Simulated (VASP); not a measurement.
# HfO2 (Fm-3m) in VASP: single point with B3LYP

Aim: the single point of HfO2 with B3LYP.

Everything below comes from runs of VASP 6.6.1. Logs are shortened: lines on timing, memory, paths and dates and some standing lists are left out, and cuts for length are marked.

### Step 1. The cell of the first run

It takes space group Fm-3m (No. 225, cubic). Conventional cell: a = 5.115 Å, b = 5.115 Å, c = 5.115 Å, α = 90.00°, β = 90.00°, γ = 90.00°. Within 2.9 Å of Hf (site symmetry m-3m) lie 8 O at 2.21 Å. O (site symmetry -43m) has 4 Hf at 2.21 Å and 6 O at 2.56 Å within 2.9 Å.

### Step 2. Single point, B3LYP

File POSCAR:

```
HfO2
1.0
    0.0000000000      2.5575000000      2.5575000000
    2.5575000000      0.0000000000      2.5575000000
    2.5575000000      2.5575000000      0.0000000000
Hf O
1 2
Direct
    0.0000000000      0.0000000000      0.0000000000
    0.2500000000      0.2500000000      0.2500000000
    0.7500000000      0.7500000000      0.7500000000
```

File INCAR.step1:

```
SYSTEM = HfO2
ALGO     = Normal         ! electronic algorithm
EDIFF    = 1E-5           ! SCF threshold, eV
ENCUT    = 520            ! plane-wave cutoff, eV
GGA      = PE             ! functional
GGA_COMPAT= .False.      
ISIF     = 2              ! what is computed and relaxed
ISMEAR   = 0              ! smearing method
LASPH    = .True.         ! aspherical terms in the spheres
LCHARG   = .False.        ! write CHGCAR
LREAL    = .False.        ! projectors in reciprocal space
LWAVE    = .True.         ! write WAVECAR
NBANDS   = 18             ! bands
NELM     = 120            ! most SCF steps
PREC     = Accurate       ! precision mode
SIGMA    = 0.01           ! smearing width, eV
```

File INCAR.step2:

```
SYSTEM = HfO2
AEXX     = 0.2            ! exact-exchange fraction
AGGAC    = 0.81         
AGGAX    = 0.72         
ALDAC    = 0.19         
ALGO     = Normal         ! electronic algorithm
EDIFF    = 1E-6           ! SCF threshold, eV
ENCUT    = 520            ! plane-wave cutoff, eV
GGA      = B3             ! functional
GGA_COMPAT= .False.      
ISIF     = 2              ! what is computed and relaxed
ISMEAR   = 0              ! smearing method
ISTART   = 1            
LASPH    = .True.         ! aspherical terms in the spheres
LCHARG   = .False.        ! write CHGCAR
LHFCALC  = .True.         ! exact exchange
LREAL    = .False.        ! projectors in reciprocal space
LWAVE    = .False.        ! write WAVECAR
NBANDS   = 18             ! bands
NELM     = 120            ! most SCF steps
PREC     = Accurate       ! precision mode
PRECFOCK = Normal       
SIGMA    = 0.01           ! smearing width, eV
```

File KPOINTS:

```
k-points
0
Gamma
  4 4 4
  0 0 0
```

Potentials or basis: VASP PAW PBE potentials, release 64 (Hf_pv, O).

Command:

```sh
$ cat potpaw_PBE.64/Hf_pv/POTCAR potpaw_PBE.64/O/POTCAR > POTCAR
$ cp INCAR.step1 INCAR
$ mpirun -np 1 vasp_std > vasp.out
$ cp INCAR.step2 INCAR
$ mpirun -np 1 vasp_std > vasp.out
```

OUTCAR:

```text
SYSTEM = HfO2
   AEXX = 0.2
   EDIFF = 1E-6
   ENCUT = 520
   GGA = B3
   ISIF = 2
   ISMEAR = 0
   ISTART = 1
   LASPH = .True.
   LHFCALC = .True.
   LREAL = .False.
   NELM = 120
   PREC = Accurate
   PRECFOCK = Normal

 ion  position               nearest neighbor table
   1  0.000  0.000  0.000-   3 2.21   3 2.21   3 2.21   2 2.21   3 2.21   2 2.21   2 2.21   2 2.21

   2  0.250  0.250  0.250-   1 2.21   1 2.21   1 2.21   1 2.21
   3  0.750  0.750  0.750-   1 2.21   1 2.21   1 2.21   1 2.21

  LATTYP: Found a face centered cubic cell.
 ALAT       =     5.1150000000

  Lattice vectors:

 A1 = (   0.0000000000,   2.5575000000,   2.5575000000)
 A2 = (   2.5575000000,   0.0000000000,   2.5575000000)
 A3 = (   2.5575000000,   2.5575000000,   0.0000000000)

Analysis of symmetry for initial positions (statically):
=====================================================================
 Subroutine PRICEL returns:
 Original cell was already a primitive cell.

 Routine SETGRP: Setting up the symmetry group for a
 face centered cubic supercell.

 Subroutine GETGRP returns: Found 48 space group operations
 (whereof 48 operations were pure point group operations)
 out of a pool of 48 trial point group operations.

The static configuration has the point symmetry O_h .

Analysis of symmetry for dynamics (positions and initial velocities):
=====================================================================
 Subroutine PRICEL returns:
 Original cell was already a primitive cell.

 Routine SETGRP: Setting up the symmetry group for a
 face centered cubic supercell.

 Subroutine GETGRP returns: Found 48 space group operations
 (whereof 48 operations were pure point group operations)
 out of a pool of 48 trial point group operations.

The dynamic configuration has the point symmetry O_h .

 Subroutine INISYM returns: Found 48 space group operations
 (whereof 48 operations are pure point group operations),
 and found     1 'primitive' translations

----------------------------------------------------------------------------------------

                                     Primitive cell

  volume of cell :      33.4562

  direct lattice vectors                    reciprocal lattice vectors
     0.000000000  2.557500000  2.557500000    -0.195503421  0.195503421  0.195503421
     2.557500000  0.000000000  2.557500000     0.195503421 -0.195503421  0.195503421
     2.557500000  2.557500000  0.000000000     0.195503421  0.195503421 -0.195503421

  length of vectors
     3.616851186  3.616851186  3.616851186     0.338621859  0.338621859  0.338621859

  position of ions in fractional coordinates (direct lattice)
     0.000000000  0.000000000  0.000000000
     0.250000000  0.250000000  0.250000000
     0.750000000  0.750000000  0.750000000

  ion indices of the primitive-cell ions
   primitive index   ion index
                 1           1
                 2           2
                 3           3

----------------------------------------------------------------------------------------

 KPOINTS: k-points

Automatic generation of k-mesh.
 Grid dimensions read from file:
 generate k-points for:    4    4    4

 Generating k-lattice:

  Cartesian coordinates                     Fractional coordinates (reciprocal lattice)
    -0.048875855  0.048875855  0.048875855     0.250000000  0.000000000  0.000000000
     0.048875855 -0.048875855  0.048875855     0.000000000  0.250000000  0.000000000
     0.048875855  0.048875855 -0.048875855     0.000000000  0.000000000  0.250000000

  Length of vectors
     0.084655465  0.084655465  0.084655465

  Shift w.r.t. Gamma in fractional coordinates (k-lattice)
     0.000000000  0.000000000  0.000000000

 Subroutine IBZKPT returns following result:
 ===========================================

 Found      8 irreducible k-points:

 Following reciprocal coordinates:
            Coordinates               Weight
  0.000000  0.000000  0.000000      1.000000
  0.250000  0.000000  0.000000      8.000000
  0.500000  0.000000  0.000000      4.000000
  0.250000  0.250000  0.000000      6.000000
  0.500000  0.250000  0.000000     24.000000
 -0.250000  0.250000  0.000000     12.000000
  0.500000  0.500000  0.000000      3.000000
 -0.250000  0.500000  0.250000      6.000000
   k-points           NKPTS =      8   k-points in BZ     NKDIM =     64   number of bands    NBANDS=     18
   number of dos      NEDOS =    301   number of ions     NIONS =      3
   total plane-waves  NPLWV =  21952
   dimension x,y,z NGX =    28 NGY =   28 NGZ =   28
   dimension x,y,z NGXF=    56 NGYF=   56 NGZF=   56
   ions per type =               1   2
   NGX,Y,Z   is equivalent  to a cutoff of  12.87, 12.87, 12.87 a.u.
   NGXF,Y,Z  is equivalent  to a cutoff of  25.74, 25.74, 25.74 a.u.
 SYSTEM =  HfO2
   PREC   = accura    normal or accurate (medium, high low for compatibility)
   ISTART =      1    job   : 0-new  1-cont  2-samecut
   ICHARG =      0    charge: 1-file 2-atom 10-const
   ISPIN  =      1    spin polarized calculation?
   LNONCOLLINEAR =      F non collinear calculations
   LSORBIT =      F    spin-orbit coupling
   LASPH  =      T    aspherical Exc in radial PAW
   ENCUT  =  520.0 eV  38.22 Ry    6.18 a.u.   6.72  6.72  6.72*2*pi/ulx,y,z
   NELM   =    120;   NELMIN=  2; NELMDL=  0     # of ELM steps
   EDIFF  = 0.1E-05   stopping-criterion for ELM
   LREAL  =      F    real-space projection
   EDIFFG = 0.1E-04   stopping-criterion for IOM
   NSW    =      0    number of steps for IOM
   IBRION =     -1    ionic relax: 0-MD 1-quasi-New 2-CG
   NFREE  =      0    steps in history (QN), initial steepest desc. (CG)
   ISIF   =      2    stress and relaxation
   ISYM   =      3    0-nonsym 1-usesym 2-fastsym
   POTIM  = 0.5000    time-step for ionic-motion
   TEBEG  =    0.0;   TEEND  =   0.0 temperature during run
   PSTRESS=    0.0 pullay stress
   NELECT =      22.0000    total number of electrons
   NUPDOWN=      -1.0000    fix difference up-down
   EMIN   =  10.00;   EMAX   =-10.00  energy-range for DOS
   EFERMI =   0.00;   METHOD = LEGACY
   ISMEAR =     0;   SIGMA  =   0.01  broadening in eV -4-tet -1-fermi 0-gaus
   EFERMI_NEDOS =   21; number of points for ismear=-14 and -15
   IALGO  =     38    algorithm
   IMIX   =      1    mixing-type and parameters
     AMIX     =   0.40;   BMIX     =  1.00
     AMIX_MAG =   1.60;   BMIX_MAG =  1.00
  volume/ion in A,a.u.               =      11.15        75.26
  Fermi-wavevector in a.u.,A,eV,Ry     =   1.423607  2.690227 27.574337  2.026657
  Thomas-Fermi vector in A             =   2.544186
   LORBIT       =      0    0 simple, 1 ext, 2 COOP (PROOUT), +10 PAW based schemes
   GGA     = B3    functional components
   LHFCALC =     T    Hartree Fock is set to
   PRECFOCK=normal    Normal, Fast or Accurate (Low or Medium for compatibility)
   ENCUT4O =  -1.0   cutoff for four orbital integrals eV
   NKREDX  =     1    reduce k-point grid by
   NKREDY  =     1    reduce k-point grid by
   NKREDZ  =     1    reduce k-point grid by
   AEXX    =    0.2000 exact exchange contribution
   HFSCREEN=    0.0000 screening length (either q_TF or 0.3 A-1)
   HFSCREENC=   0.0000 screening length for correlation (either q_TF or 0.3 A-1)
   ENCUTFOCK=  -1.0 apply spherical cutoff to Coloumb kernel
   IVDW    =     0    specifies the selected vdW correction
   LEPSILON=     F    determine dielectric tensor
   LRPA    =     F    only Hartree local field effects (RPA)
 non-spin polarized calculation
 Gauss-broadening in eV      SIGMA  =   0.01
  energy-cutoff  :      520.00
  volume of cell :       33.46
 maximum number of plane-waves:       934
 NGX is ok and might be reduce to    28
  NGX = 24; NGY = 24; NGZ = 24

 number of electron      21.9999993 magnetization

 Free energy of the ion-electron system (eV)
  ---------------------------------------------------
  ext. energy  EPLUGINS =         0.00000000
  ---------------------------------------------------
  free energy    TOTEN  =       -35.73165430 eV

  energy without entropy =      -35.73165430  energy(sigma->0) =      -35.73165430

 E-fermi :   3.1854     XC(G=0):  -9.3610

 val. band max:        3.0539589434   @ k =   0.5000   0.5000   0.0000
 cond. band min:       8.7002647943   @ k =   0.5000   0.5000   0.0000
 fundamental gap:      5.6463058508
 Fermi energy:         3.1854426814

 k-point     1 :       0.0000    0.0000    0.0000
  band No.  band energies     occupation
      1     -27.9290      2.00000
      2     -27.9290      2.00000
      3     -27.9290      2.00000
      4     -16.7608      2.00000
      5     -13.7467      2.00000
      6      -2.4305      2.00000
[... 10 lines left out ...]
     17      15.2682      0.00000
     18      18.0351      0.00000

 k-point     2 :       0.2500    0.0000    0.0000
  band No.  band energies     occupation
      1     -28.1581      2.00000
      2     -27.9555      2.00000
      3     -27.9555      2.00000
      4     -16.0600      2.00000
      5     -14.2516      2.00000
      6      -1.8890      2.00000
[... 10 lines left out ...]
     17      14.5135      0.00000
     18      17.7438      0.00000

 k-point     3 :       0.5000    0.0000    0.0000
  band No.  band energies     occupation
      1     -28.3707      2.00000
      2     -27.9820      2.00000
      3     -27.9820      2.00000
      4     -15.5309      2.00000
      5     -14.4430      2.00000
      6      -1.3378      2.00000
[... 10 lines left out ...]
     17      14.2263      0.00000
     18      17.6037      0.00000

 k-point     4 :       0.2500    0.2500    0.0000
  band No.  band energies     occupation
      1     -28.1732      2.00000
      2     -27.9941      2.00000
      3     -27.9941      2.00000
      4     -15.7630      2.00000
      5     -14.4488      2.00000
      6      -1.7540      2.00000
[... 10 lines left out ...]
     17      13.8760      0.00000
     18      18.0331      0.00000

 k-point     5 :       0.5000    0.2500    0.0000
  band No.  band energies     occupation
      1     -28.3097      2.00000
      2     -28.0990      2.00000
      3     -28.0203      2.00000
      4     -15.1033      2.00000
      5     -14.7048      2.00000
      6      -2.3182      2.00000
[... 10 lines left out ...]
     17      16.2419      0.00000
     18      18.0506      0.00000

 k-point     6 :      -0.2500    0.2500    0.0000
  band No.  band energies     occupation
      1     -28.2466      2.00000
      2     -28.1135      2.00000
      3     -27.9819      2.00000
      4     -15.3201      2.00000
      5     -14.6390      2.00000
      6      -2.0194      2.00000
[... 10 lines left out ...]
     17      15.9096      0.00000
     18      18.0719      0.00000

 k-point     7 :       0.5000    0.5000    0.0000
  band No.  band energies     occupation
      1     -28.3944      2.00000
      2     -28.0583      2.00000
      3     -28.0583      2.00000
      4     -15.0248      2.00000
      5     -14.6138      2.00000
      6      -3.5360      2.00000
[... 10 lines left out ...]
     17      18.0312      0.00000
     18      18.2581      0.00000

 k-point     8 :      -0.2500    0.5000    0.2500
  band No.  band energies     occupation
      1     -28.2299      2.00000
      2     -28.2299      2.00000
      3     -28.0597      2.00000
      4     -14.8138      2.00000
      5     -14.8138      2.00000
      6      -2.3848      2.00000
[... 10 lines left out ...]
     17      18.0016      0.00000
     18      18.0305      0.00000

------------------------ aborting loop because EDIFF is reached ----------------------------------------

  FORCE on cell =-STRESS in cart. coord.  units (eV):
  Direction    XX          YY          ZZ          XY          YZ          ZX
  --------------------------------------------------------------------------------------
  -------------------------------------------------------------------------------------
  Total       -1.3171190     -1.3171190     -1.3171190      0.0000000     -0.0000000      0.0000000
  in kB      -63.0752077    -63.0752077    -63.0752077      0.0000000     -0.0000000      0.0000000
  external PRESSURE =     -63.0752077 kB  Pullay stress =       0.0000000 kB

 VOLUME and BASIS-vectors are now :
 -----------------------------------------------------------------------------
  energy-cutoff  :      520.00
  volume of cell :       33.46
      direct lattice vectors                 reciprocal lattice vectors
     0.000000000  2.557500000  2.557500000    -0.195503421  0.195503421  0.195503421
     2.557500000  0.000000000  2.557500000     0.195503421 -0.195503421  0.195503421
     2.557500000  2.557500000  0.000000000     0.195503421  0.195503421 -0.195503421

 POSITION                                       TOTAL-FORCE (eV/Angst)
 -----------------------------------------------------------------------------------
      0.00000      0.00000      0.00000         0.000000      0.000000      0.000000
      1.27875      1.27875      1.27875        -0.000000      0.000000      0.000000
      3.83625      3.83625      3.83625        -0.000000     -0.000000     -0.000000
 -----------------------------------------------------------------------------------
    total drift:                               -0.000000      0.000001     -0.000000

  FREE ENERGIE OF THE ION-ELECTRON SYSTEM (eV)
  ---------------------------------------------------
  free  energy   TOTEN  =       -35.7316542997 eV

  energy  without entropy=      -35.7316542997  energy(sigma->0) =      -35.73165430
```

Run time: 9.2 min. Hardware: 1 thread of Intel Xeon (Emerald Rapids), shared host; peak memory 0.18 GiB.

What came out:

| Quantity | Value |
| --- | --- |
| Free energy | -35.7317 eV |
| Pressure | -6.3 GPa |
| Band gap on the k mesh | 5.65 eV |

Levels at points of the mesh, in eV from the valence-band top:
| k point | band 9 | band 10 | band 11 | band 12 | band 13 | band 14 |
| --- | --- | --- | --- | --- | --- | --- |
| (0.00, 0.00, 0.00) | -0.63 | -0.63 | -0.63 | 5.71 | 5.71 | 7.77 |
| (0.50, 0.00, 0.00) | -2.78 | -1.91 | -1.91 | 6.42 | 6.42 | 8.70 |
| (0.50, 0.50, 0.00) | -1.58 | -1.58 | 0.00 | 5.65 | 7.34 | 8.37 |

Caveat: the k points lie up to 0.53 Å⁻¹ apart; the PAW data sets were made with another functional, which shifts forces and pressure a little; spin-orbit coupling is left out, which moves the levels of the heavy elements.
